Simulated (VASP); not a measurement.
# MoSeS in VASP: single point with PBEsol+D4

Aim: the single point of MoSeS with PBEsol+D4.

Everything below comes from runs of VASP 6.6.1. Logs are shortened: lines on timing, memory, paths and dates and some standing lists are left out, and cuts for length are marked.

**1. The cell of the first run**

The cell holds a slab with vacuum, 3 atoms: a = 3.185 Å, b = 3.185 Å, c = 25.163 Å, α = 90.00°, β = 90.00°, γ = 120.00°.

**2. Single point, PBEsol+D4**

INCAR

```
SYSTEM = MoSeS
PREC = Accurate
ENCUT = 400
EDIFF = 1E-6
ISMEAR = 0
SIGMA = 0.04
LREAL = .False.
LASPH = .True.
NELM = 120
ALGO = Normal
ISIF = 2
LWAVE = .False.
LCHARG = .False.
LDIPOL = .True.
IDIPOL = 3
DIPOL = 0.5 0.5 0.646
GGA = PS
IVDW = 13
NBANDS = 20
GGA_COMPAT = .False.
NELMDL = -8
```

KPOINTS

```
Automatic mesh
0
Gamma
  12 12 1
  0 0 0
```

POSCAR

```
MoSeS
1.0
    3.1854289375      0.0000000000      0.0000000000
   -1.5927144687      2.7586623818      0.0000000000
    0.0000000000      0.0000000000     25.1626816510
S Mo Se
1 1 1
Direct
    0.3333333333      0.6666666667      0.5815545351
    0.6666666667      0.3333333333      0.6436939129
    0.3333333333      0.6666666667      0.7114532585
```

Potentials or basis: VASP PAW PBE potentials, release 64 (S, Mo_sv, Se).

Started as:

```
> cat potpaw_PBE.64/S/POTCAR potpaw_PBE.64/Mo_sv/POTCAR potpaw_PBE.64/Se/POTCAR > POTCAR
> mpirun -np 1 vasp_std > vasp.out
```

OUTCAR:

```text
SYSTEM = MoSeS
   PREC = Accurate
   ENCUT = 400
   EDIFF = 1E-6
   ISMEAR = 0
   LREAL = .False.
   LASPH = .True.
   NELM = 120
   ISIF = 2
   GGA = PS
   IVDW = 13
   NELMDL = -8

 ion  position               nearest neighbor table
   1  0.333  0.667  0.582-   2 2.41   2 2.41   2 2.41
   2  0.667  0.333  0.644-   1 2.41   1 2.41   1 2.41   3 2.51   3 2.51   3 2.51
   3  0.333  0.667  0.711-   2 2.51   2 2.51   2 2.51

  LATTYP: Found a hexagonal cell.
 ALAT       =     3.1854289375
 C/A-ratio  =     7.8993071717

  Lattice vectors:

 A1 = (   3.1854289375,   0.0000000000,   0.0000000000)
 A2 = (  -1.5927144687,   2.7586623818,   0.0000000000)
 A3 = (   0.0000000000,   0.0000000000,  25.1626816510)

Analysis of symmetry for initial positions (statically):
=====================================================================
 Subroutine PRICEL returns:
 Original cell was already a primitive cell.

 Routine SETGRP: Setting up the symmetry group for a
 hexagonal supercell.

 Subroutine GETGRP returns: Found  6 space group operations
 (whereof  6 operations were pure point group operations)
 out of a pool of 24 trial point group operations.

The static configuration has the point symmetry C_3v.

Analysis of symmetry for dynamics (positions and initial velocities):
=====================================================================
 Subroutine PRICEL returns:
 Original cell was already a primitive cell.

 Routine SETGRP: Setting up the symmetry group for a
 hexagonal supercell.

 Subroutine GETGRP returns: Found  6 space group operations
 (whereof  6 operations were pure point group operations)
 out of a pool of 24 trial point group operations.

The dynamic configuration has the point symmetry C_3v.

 Subroutine INISYM returns: Found  6 space group operations
 (whereof  6 operations are pure point group operations),
 and found     1 'primitive' translations

----------------------------------------------------------------------------------------

                                     Primitive cell

  volume of cell :     221.1176

  direct lattice vectors                    reciprocal lattice vectors
     3.185428937  0.000000000  0.000000000     0.313929464  0.181247261  0.000000000
    -1.592714469  2.758662382  0.000000000     0.000000000  0.362494521  0.000000000
     0.000000000  0.000000000 25.162681651     0.000000000  0.000000000  0.039741392

  length of vectors
     3.185428937  3.185428937 25.162681651     0.362494521  0.362494521  0.039741392

  position of ions in fractional coordinates (direct lattice)
     0.333333333  0.666666667  0.581554535
     0.666666667  0.333333333  0.643693913
     0.333333333  0.666666667  0.711453259

  ion indices of the primitive-cell ions
   primitive index   ion index
                 1           1
                 2           2
                 3           3

----------------------------------------------------------------------------------------

 KPOINTS: Automatic mesh

Automatic generation of k-mesh.
 Grid dimensions read from file:
 generate k-points for:   12   12    1

 Generating k-lattice:

  Cartesian coordinates                     Fractional coordinates (reciprocal lattice)
     0.026160789  0.015103938  0.000000000     0.083333333  0.000000000  0.000000000
     0.000000000  0.030207877  0.000000000     0.000000000  0.083333333  0.000000000
     0.000000000  0.000000000  0.039741392     0.000000000  0.000000000  1.000000000

  Length of vectors
     0.030207877  0.030207877  0.039741392

  Shift w.r.t. Gamma in fractional coordinates (k-lattice)
     0.000000000  0.000000000  0.000000000

 Subroutine IBZKPT returns following result:
 ===========================================

 Found     19 irreducible k-points:

 Following reciprocal coordinates:
            Coordinates               Weight
  0.000000  0.000000  0.000000      1.000000
  0.083333 -0.000000  0.000000      6.000000
  0.166667  0.000000  0.000000      6.000000
  0.250000 -0.000000  0.000000      6.000000
  0.333333  0.000000  0.000000      6.000000
  0.416667 -0.000000  0.000000      6.000000
[... 11 lines left out ...]
  0.333333  0.250000  0.000000     12.000000
  0.333333  0.333333  0.000000      2.000000
   k-points           NKPTS =     19   k-points in BZ     NKDIM =     19   number of bands    NBANDS=     20
   number of dos      NEDOS =    301   number of ions     NIONS =      3
   total plane-waves  NPLWV =  96768
   dimension x,y,z NGX =    24 NGY =   24 NGZ =  168
   dimension x,y,z NGXF=    48 NGYF=   48 NGZF=  336
   ions per type =               1   1   1
   NGX,Y,Z   is equivalent  to a cutoff of  12.53, 12.53, 11.10 a.u.
   NGXF,Y,Z  is equivalent  to a cutoff of  25.05, 25.05, 22.20 a.u.
 SYSTEM =  MoSeS
   PREC   = accura    normal or accurate (medium, high low for compatibility)
   ISTART =      0    job   : 0-new  1-cont  2-samecut
   ICHARG =      2    charge: 1-file 2-atom 10-const
   ISPIN  =      1    spin polarized calculation?
   LNONCOLLINEAR =      F non collinear calculations
   LSORBIT =      F    spin-orbit coupling
   LASPH  =      T    aspherical Exc in radial PAW
   ENCUT  =  400.0 eV  29.40 Ry    5.42 a.u.   5.19  5.19 41.03*2*pi/ulx,y,z
   NELM   =    120;   NELMIN=  2; NELMDL= -8     # of ELM steps
   EDIFF  = 0.1E-05   stopping-criterion for ELM
   LREAL  =      F    real-space projection
   EDIFFG = 0.1E-04   stopping-criterion for IOM
   NSW    =      0    number of steps for IOM
   IBRION =     -1    ionic relax: 0-MD 1-quasi-New 2-CG
   NFREE  =      0    steps in history (QN), initial steepest desc. (CG)
   ISIF   =      2    stress and relaxation
   ISYM   =      2    0-nonsym 1-usesym 2-fastsym
   POTIM  = 0.5000    time-step for ionic-motion
   TEBEG  =    0.0;   TEEND  =   0.0 temperature during run
   PSTRESS=    0.0 pullay stress
   NELECT =      26.0000    total number of electrons
   NUPDOWN=      -1.0000    fix difference up-down
   EMIN   =  10.00;   EMAX   =-10.00  energy-range for DOS
   EFERMI =   0.00;   METHOD = LEGACY
   ISMEAR =     0;   SIGMA  =   0.04  broadening in eV -4-tet -1-fermi 0-gaus
   EFERMI_NEDOS =   21; number of points for ismear=-14 and -15
   IALGO  =     38    algorithm
   IMIX   =      4    mixing-type and parameters
     AMIX     =   0.40;   BMIX     =  1.00
     AMIX_MAG =   1.60;   BMIX_MAG =  1.00
  volume/ion in A,a.u.               =      73.71       497.39
  Fermi-wavevector in a.u.,A,eV,Ry     =   0.802032  1.515620  8.752011  0.643255
  Thomas-Fermi vector in A             =   1.909632
   LORBIT       =      0    0 simple, 1 ext, 2 COOP (PROOUT), +10 PAW based schemes
   GGA     = PS    functional components
   LHFCALC =     F    Hartree Fock is set to
   AEXX    =    0.0000 exact exchange contribution
   IVDW    =    13    specifies the selected vdW correction
   LEPSILON=     F    determine dielectric tensor
   LRPA    =     F    only Hartree local field effects (RPA)
 non-spin polarized calculation
 Gauss-broadening in eV      SIGMA  =   0.04
  energy-cutoff  :      400.00
  volume of cell :      221.12
 maximum number of plane-waves:      4051
 NGX is ok and might be reduce to    24
   NGX = 11   NGY = 11   NGZ = 83

 dipolmoment           0.000000      0.000000      0.000018 electrons x Angstroem

 number of electron      26.0000000 magnetization

 dipolmoment           0.000000      0.000000     -0.033341 electrons x Angstroem

 Free energy of the ion-electron system (eV)
  ---------------------------------------------------
  ext. energy  EPLUGINS =         0.00000000
  ---------------------------------------------------
  free energy    TOTEN  =       -22.46820504 eV

  energy without entropy =      -22.46820504  energy(sigma->0) =      -22.46820504

 E-fermi :  -2.1935     XC(G=0):  -3.1801

 val. band max:       -2.5309757260   @ k =   0.3333   0.3333   0.0000
 cond. band min:      -0.8582343683   @ k =   0.1667   0.1667   0.0000
 fundamental gap:      1.6727413577
 Fermi energy:        -2.1935430350

 k-point     1 :       0.0000    0.0000    0.0000
  band No.  band energies     occupation
      1     -63.2119      2.00000
      2     -37.4371      2.00000
      3     -37.1702      2.00000
      4     -37.1702      2.00000
      5     -16.9491      2.00000
      6     -15.6011      2.00000
[... 12 lines left out ...]
     19       3.0586      0.00000
     20       3.0893      0.00000

 k-point     2 :       0.0833   -0.0000    0.0000
  band No.  band energies     occupation
      1     -63.2094      2.00000
      2     -37.4319      2.00000
      3     -37.1955      2.00000
      4     -37.1759      2.00000
      5     -16.8433      2.00000
      6     -15.5460      2.00000
[... 12 lines left out ...]
     19       3.2186      0.00000
     20       3.2456      0.00000

 k-point     3 :       0.1667    0.0000    0.0000
  band No.  band energies     occupation
      1     -63.2026      2.00000
      2     -37.4179      2.00000
      3     -37.2646      2.00000
      4     -37.1917      2.00000
      5     -16.5401      2.00000
      6     -15.3886      2.00000
[... 12 lines left out ...]
     19       3.6225      0.00000
     20       3.6639      0.00000

 k-point     4 :       0.2500   -0.0000    0.0000
  band No.  band energies     occupation
      1     -63.1932      2.00000
      2     -37.3986      2.00000
      3     -37.3579      2.00000
      4     -37.2132      2.00000
      5     -16.0846      2.00000
      6     -15.1544      2.00000
[... 314 lines left out ...]
 k-point    18 :       0.3333    0.2500    0.0000
  band No.  band energies     occupation
      1     -63.1709      2.00000
      2     -37.4764      2.00000
      3     -37.3636      2.00000
      4     -37.3530      2.00000
      5     -14.7465      2.00000
      6     -14.4181      2.00000
[... 12 lines left out ...]
     19       5.3896      0.00000
     20       6.4908      0.00000

 k-point    19 :       0.3333    0.3333    0.0000
  band No.  band energies     occupation
      1     -63.1697      2.00000
      2     -37.4479      2.00000
      3     -37.4074      2.00000
      4     -37.3505      2.00000
      5     -14.6637      2.00000
      6     -14.3590      2.00000
[... 12 lines left out ...]
     19       4.5753      0.00000
     20       6.8604      0.00000

------------------------ aborting loop because EDIFF is reached ----------------------------------------

 vacuum level on the upper side and lower side of the slab       (xc-potential included)        -0.341         0.330

  DFT-D4 for vdW energy calculation

  Edisp (eV):   -0.53943

  FORCE on cell =-STRESS in cart. coord.  units (eV):
  Direction    XX          YY          ZZ          XY          YZ          ZX
  --------------------------------------------------------------------------------------
  -------------------------------------------------------------------------------------
  Total      -0.43081    -0.43081    -1.14947    -0.00000     0.00000    -0.00000
  in kB      -3.12155    -3.12155    -8.32883    -0.00000     0.00000    -0.00000
  external pressure =       -4.86 kB  Pullay stress =        0.00 kB

 VOLUME and BASIS-vectors are now :
 -----------------------------------------------------------------------------
  energy-cutoff  :      400.00
  volume of cell :      221.12
      direct lattice vectors                 reciprocal lattice vectors
     3.185428937  0.000000000  0.000000000     0.313929464  0.181247261  0.000000000
    -1.592714469  2.758662382  0.000000000     0.000000000  0.362494521  0.000000000
     0.000000000  0.000000000 25.162681651     0.000000000  0.000000000  0.039741392

 POSITION                                       TOTAL-FORCE (eV/Angst)
 -----------------------------------------------------------------------------------
     -0.00000      1.83911     14.63347        -0.000000     -0.000000      0.589370
      1.59271      0.91955     16.19707         0.000000      0.000000     -0.518940
     -0.00000      1.83911     17.90207        -0.000000      0.000000     -0.070431
 -----------------------------------------------------------------------------------
    total drift:                               -0.000000      0.000000      0.000221

  FREE ENERGIE OF THE ION-ELECTRON SYSTEM (eV)
  ---------------------------------------------------
  free  energy   TOTEN  =       -23.0076375304 eV

  energy  without entropy=      -23.0076375304  energy(sigma->0) =      -23.00763753

 vacuum level on the upper side and lower side of the slab         2.725         3.412
```

Run time: 74 s. Hardware: 1 thread of Intel Xeon 6975P-C (Granite Rapids), shared host; peak memory 0.29 GiB.

Results:

```
Free energy                : -23.0076 eV
Largest force              : 0.589 eV/Å
Band gap on the k mesh     : 1.67 eV (least direct gap 1.79 eV)
Dispersion energy per atom : -0.180 eV
```

Forces in eV/Å, atoms in the order of the input:
```
S    0.000  0.000  0.589
Mo   0.000  0.000 -0.519
Se   0.000  0.000 -0.070
```

Caveat: the PAW data sets were made with another functional, which shifts forces and pressure a little.
